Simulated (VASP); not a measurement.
# Sr4TmSi (R-3m) in VASP: further runs, part 2 of 2

VASP 6.6.1. Earlier steps stand in the parts before.

**5. Relaxation of shape and atoms at fixed volume, PBE (36.85 Å³/atom)**

This run uses another cell than the first one, of 36.85 Å³/atom.

Input file INCAR:

```
SYSTEM = Sr4TmSi
ALGO = Normal
EDIFF = 1E-7
EDIFFG = -0.01
ENCUT = 500
GGA = PE
GGA_COMPAT = .FALSE.
IBRION = 2
ISIF = 4
ISMEAR = 0
LASPH = .TRUE.
LCHARG = .FALSE.
LMAXMIX = 6
LREAL = .FALSE.
LWAVE = .FALSE.
NELM = 200
NELMIN = 4
NSW = 50
PREC = Accurate
SIGMA = 0.1
```

Input file KPOINTS:

```
k-points
0
G
  6 6 6
  0 0 0
```

Input file POSCAR:

```
Sr4TmSi
1.0
    2.7645777867      1.5961297294      8.3499723368
   -2.7645777867      1.5961297294      8.3499723368
    0.0000000000     -3.1922594587      8.3499723368
Sr Tm Si
4 1 1
Direct
    0.7055028533      0.7055028533      0.7055028533
    0.2944971467      0.2944971467      0.2944971467
    0.8812437908      0.8812437908      0.8812437908
    0.1187562092      0.1187562092      0.1187562092
    0.5000000000      0.5000000000      0.5000000000
    0.0000000000      0.0000000000      0.0000000000
```

Potentials or basis: VASP PAW PBE potentials, release 64 (Sr_sv, Tm_3, Si), 4f in core.

Run with:

```bash
> cat potpaw_PBE.64/Sr_sv/POTCAR potpaw_PBE.64/Tm_3/POTCAR potpaw_PBE.64/Si/POTCAR > POTCAR
> mpirun -np 1 vasp_std > vasp.out
```

OUTCAR:

```text
SYSTEM = Sr4TmSi
   EDIFF = 1E-7
   EDIFFG = -0.01
   ENCUT = 500
   GGA = PE
   IBRION = 2
   ISIF = 4
   ISMEAR = 0
   LASPH = .TRUE.
   LREAL = .FALSE.
   NELM = 200
   NELMIN = 4
   NSW = 50
   PREC = Accurate

 ion  position               nearest neighbor table
   1  0.706  0.706  0.706-   6 3.34   6 3.34   6 3.34   2 3.74   2 3.74   2 3.74   4 3.77   4 3.77
                             4 3.77   3 4.40   3 5.08   3 5.08   3 5.08
   2  0.294  0.294  0.294-   6 3.34   6 3.34   6 3.34   1 3.74   1 3.74   1 3.74   3 3.77   3 3.77
                             3 3.77   4 4.40   4 5.08   4 5.08   4 5.08
   3  0.881  0.881  0.881-   6 2.97   5 3.41   5 3.41   5 3.41   2 3.77   2 3.77   2 3.77   4 3.99
                             4 3.99   4 3.99   1 4.40   1 5.08   1 5.08   1 5.08
   4  0.119  0.119  0.119-   6 2.97   5 3.41   5 3.41   5 3.41   1 3.77   1 3.77   1 3.77   3 3.99
                             3 3.99   3 3.99   2 4.40   2 5.08   2 5.08   2 5.08
   5  0.500  0.500  0.500-   4 3.41   4 3.41   3 3.41   3 3.41   4 3.41   3 3.41
   6  0.000  0.000  0.000-   3 2.97   4 2.97   1 3.34   1 3.34   2 3.34   2 3.34   1 3.34   2 3.34

  LATTYP: Found a trigonal (rhomboedric) cell.
 ALAT       =     8.9393824438
 COS(alpha) =     0.8087186674

  Lattice vectors:

 A1 = (   2.7645777867,   1.5961297294,   8.3499723368)
 A2 = (  -2.7645777867,   1.5961297294,   8.3499723368)
 A3 = (   0.0000000000,  -3.1922594587,   8.3499723368)

Analysis of symmetry for initial positions (statically):
=====================================================================
 Subroutine PRICEL returns:
 Original cell was already a primitive cell.

 Routine SETGRP: Setting up the symmetry group for a
 trigonal (rhombohedral) supercell.

 Subroutine GETGRP returns: Found 12 space group operations
 (whereof 12 operations were pure point group operations)
 out of a pool of 12 trial point group operations.

The static configuration has the point symmetry D_3d.

Analysis of symmetry for dynamics (positions and initial velocities):
=====================================================================
 Subroutine PRICEL returns:
 Original cell was already a primitive cell.

 Routine SETGRP: Setting up the symmetry group for a
 trigonal (rhombohedral) supercell.

 Subroutine GETGRP returns: Found 12 space group operations
 (whereof 12 operations were pure point group operations)
 out of a pool of 12 trial point group operations.

The dynamic configuration has the point symmetry D_3d.

 Subroutine INISYM returns: Found 12 space group operations
 (whereof 12 operations are pure point group operations),
 and found     1 'primitive' translations

----------------------------------------------------------------------------------------

                                     Primitive cell

  volume of cell :     221.0718

  direct lattice vectors                    reciprocal lattice vectors
     2.764577787  1.596129729  8.349972337     0.180859443  0.104419248  0.039920292
    -2.764577787  1.596129729  8.349972337    -0.180859443  0.104419248  0.039920292
     0.000000000 -3.192259459  8.349972337     0.000000000 -0.208838497  0.039920292

  length of vectors
     8.939382444  8.939382444  8.939382444     0.212619725  0.212619725  0.212619725

  position of ions in fractional coordinates (direct lattice)
     0.705502853  0.705502853  0.705502853
     0.294497147  0.294497147  0.294497147
     0.881243791  0.881243791  0.881243791
[... 69 lines left out ...]
   dimension x,y,z NGX =    70 NGY =   70 NGZ =   70
   dimension x,y,z NGXF=   140 NGYF=  140 NGZF=  140
   ions per type =               4   1   1
   NGX,Y,Z   is equivalent  to a cutoff of  13.02, 13.02, 13.02 a.u.
   NGXF,Y,Z  is equivalent  to a cutoff of  26.04, 26.04, 26.04 a.u.
 SYSTEM =  Sr4TmSi
   PREC   = accura    normal or accurate (medium, high low for compatibility)
   ISTART =      0    job   : 0-new  1-cont  2-samecut
   ICHARG =      2    charge: 1-file 2-atom 10-const
   ISPIN  =      1    spin polarized calculation?
   LNONCOLLINEAR =      F non collinear calculations
   LSORBIT =      F    spin-orbit coupling
   LASPH  =      T    aspherical Exc in radial PAW
   ENCUT  =  500.0 eV  36.75 Ry    6.06 a.u.  16.30 16.30 16.30*2*pi/ulx,y,z
   NELM   =    200;   NELMIN=  4; NELMDL= -5     # of ELM steps
   EDIFF  = 0.1E-06   stopping-criterion for ELM
   LREAL  =      F    real-space projection
   EDIFFG = -.1E-01   stopping-criterion for IOM
   NSW    =     50    number of steps for IOM
   IBRION =      2    ionic relax: 0-MD 1-quasi-New 2-CG
   NFREE  =      1    steps in history (QN), initial steepest desc. (CG)
   ISIF   =      4    stress and relaxation
   ISYM   =      2    0-nonsym 1-usesym 2-fastsym
   POTIM  = 0.5000    time-step for ionic-motion
   TEBEG  =    0.0;   TEEND  =   0.0 temperature during run
   PSTRESS=    0.0 pullay stress
   NELECT =      53.0000    total number of electrons
   NUPDOWN=      -1.0000    fix difference up-down
   EMIN   =  10.00;   EMAX   =-10.00  energy-range for DOS
   EFERMI =   0.00;   METHOD = LEGACY
   ISMEAR =     0;   SIGMA  =   0.10  broadening in eV -4-tet -1-fermi 0-gaus
   EFERMI_NEDOS =   21; number of points for ismear=-14 and -15
   IALGO  =     38    algorithm
   IMIX   =      4    mixing-type and parameters
     AMIX     =   0.40;   BMIX     =  1.00
     AMIX_MAG =   1.60;   BMIX_MAG =  1.00
  volume/ion in A,a.u.               =      36.85       248.64
  Fermi-wavevector in a.u.,A,eV,Ry     =   1.017003  1.921858 14.072447  1.034296
  Thomas-Fermi vector in A             =   2.150379
   LORBIT       =      0    0 simple, 1 ext, 2 COOP (PROOUT), +10 PAW based schemes
   GGA     = PE    functional components
   LHFCALC =     F    Hartree Fock is set to
   AEXX    =    0.0000 exact exchange contribution
   IVDW    =     0    specifies the selected vdW correction
   LEPSILON=     F    determine dielectric tensor
   LRPA    =     F    only Hartree local field effects (RPA)
 conjugate gradient relaxation of ions
 non-spin polarized calculation
 Gauss-broadening in eV      SIGMA  =   0.10
  energy-cutoff  :      500.00
  volume of cell :      221.07
 maximum number of plane-waves:      5628
 NGX is ok and might be reduce to    70

--------------------------------------- Ionic step        1  -------------------------------------------

 number of electron      53.0000000 magnetization

 Free energy of the ion-electron system (eV)
  ---------------------------------------------------
  ext. energy  EPLUGINS =         0.00000000
  ---------------------------------------------------
  free energy    TOTEN  =       -15.16469378 eV

  energy without entropy =      -15.11383447  energy(sigma->0) =      -15.13926412

------------------------ aborting loop because EDIFF is reached ----------------------------------------

  FORCE on cell =-STRESS in cart. coord.  units (eV):
  Direction    XX          YY          ZZ          XY          YZ          ZX
  --------------------------------------------------------------------------------------
  -------------------------------------------------------------------------------------
  Total        4.2617705      4.2617705      4.5213874      0.0000000      0.0000000      0.0000000
  in kB       30.8864046     30.8864046     32.7679305      0.0000000      0.0000000      0.0000000
  external PRESSURE =      31.5135799 kB  Pullay stress =       0.0000000 kB
[... 147 lines left out ...]
--------------------------------------- Ionic step        5  -------------------------------------------

 number of electron      53.0000000 magnetization

 Free energy of the ion-electron system (eV)
  ---------------------------------------------------
  ext. energy  EPLUGINS =         0.00000000
  ---------------------------------------------------
  free energy    TOTEN  =       -15.16527779 eV

  energy without entropy =      -15.11442995  energy(sigma->0) =      -15.13985387

 E-fermi :   2.5840     XC(G=0):  -8.4967

 val. band max:        2.5823032102   @ k =  -0.1667   0.3333   0.1667
 cond. band min:       2.5886564193   @ k =   0.5000   0.5000   0.5000
 fundamental gap:      0.0063532091
 Fermi energy:         2.5839690041

 k-point     1 :       0.0000    0.0000    0.0000
  band No.  band energies     occupation
      1     -33.3403      2.00000
      2     -33.3014      2.00000
      3     -32.8441      2.00000
      4     -32.8254      2.00000
      5     -23.9297      2.00000
      6     -23.9040      2.00000
[... 805 lines left out ...]
     30       3.2379      0.00000
     31       3.5321      0.00000

 [... further k-points ...]

------------------------ aborting loop because EDIFF is reached ----------------------------------------

  FORCE on cell =-STRESS in cart. coord.  units (eV):
  Direction    XX          YY          ZZ          XY          YZ          ZX
  --------------------------------------------------------------------------------------
  -------------------------------------------------------------------------------------
  Total        4.3225730      4.3225730      4.3289627      0.0000000      0.0000000      0.0000000
  in kB       31.3270591     31.3270591     31.3733678      0.0000000      0.0000000      0.0000000
  external PRESSURE =      31.3424953 kB  Pullay stress =       0.0000000 kB
[... 21 lines left out ...]
  FREE ENERGIE OF THE ION-ELECTRON SYSTEM (eV)
  ---------------------------------------------------
  free  energy   TOTEN  =       -15.1652777900 eV

  energy  without entropy=      -15.1144299484  energy(sigma->0) =      -15.13985387

 reached required accuracy - stopping structural energy minimisation
```

It took 42 min on 1 thread of Intel Xeon Platinum 8259CL at 2.50GHz (Skylake/Cascade Lake), shared host; peak memory 0.89 GiB.

Results:

```
Free energy                  : -15.1653 eV
Energy gained by relaxing    : 0.1 meV/atom
Ionic steps                  : 5
Pressure after relaxing      : 3.1 GPa
Largest force after relaxing : 0.008 eV/Å
Band gap on the k mesh       : zero (an odd number of electrons rules out a gap without spin polarisation)
```

Forces in eV/Å, atoms in the order of the input:
```
Sr   0.000  0.000  0.008
Sr   0.000  0.000 -0.008
Sr   0.000  0.000  0.006
Sr   0.000  0.000 -0.006
Tm   0.000  0.000  0.000
Si   0.000  0.000  0.000
```

The path:
```csv
step,energy change (eV),largest force (eV/Å),pressure (GPa),volume (Å³)
1,0.0000,0.0309,3.15,221.07
2,-0.0003,0.0148,3.14,221.07
3,-0.0004,0.0171,3.14,221.07
4,-0.0005,0.0151,3.14,221.07
5,-0.0006,0.0081,3.13,221.07
```

Final structure:
```yaml
crystal:
  lattice:
    - [2.75989, 1.59342, 8.37836]
    - [-2.75989, 1.59342, 8.37836]
    - [0.00000, -3.18685, 8.37836]
  atoms:
    - { symbol: Sr, position: [0.70571, 0.70571, 0.70571] }
    - { symbol: Sr, position: [0.29429, 0.29429, 0.29429] }
    - { symbol: Sr, position: [0.88121, 0.88121, 0.88121] }
    - { symbol: Sr, position: [0.11879, 0.11879, 0.11879] }
    - { symbol: Tm, position: [0.50000, 0.50000, 0.50000] }
    - { symbol: Si, position: [0.00000, 0.00000, 0.00000] }
```

Caveat: spin-orbit coupling is left out, which moves the levels of the heavy elements; the 4f electrons are frozen in the core, so they carry no moment and show no levels.

**6. Summary**

| task | cell | gap on the mesh (eV) | pressure (GPa) |
| --- | --- | --- | --- |
| relaxation of cell and atoms | relaxed from a = 9.190 Å, angles 37.1°, 6 atoms, atomic positions A | none | 0.0 |
| single point | a = 9.040 Å, angles 36.0°, 6 atoms, atomic positions B | none | 2.2 |
| single point | a = 9.129 Å, angles 36.1°, 6 atoms, atomic positions C | none | 1.4 |
| relaxation of shape and atoms at fixed volume | relaxed from a = 8.939 Å, angles 36.0°, 6 atoms, atomic positions B | none | 3.1 |

Alike in all rows: level PBE; potentials or basis VASP PAW PBE potentials, release 64 (Sr_sv, Tm_3, Si), 4f in core; no spin polarisation; k mesh 6 × 6 × 6; cutoff (eV) 500; smearing gaussian 0.1 eV.

Caveats: spin-orbit coupling is left out, which moves the levels of the heavy elements; the 4f electrons are frozen in the core, so they carry no moment and show no levels.

Total energies depend on the potentials used, so only differences within one code and one set of settings carry meaning.
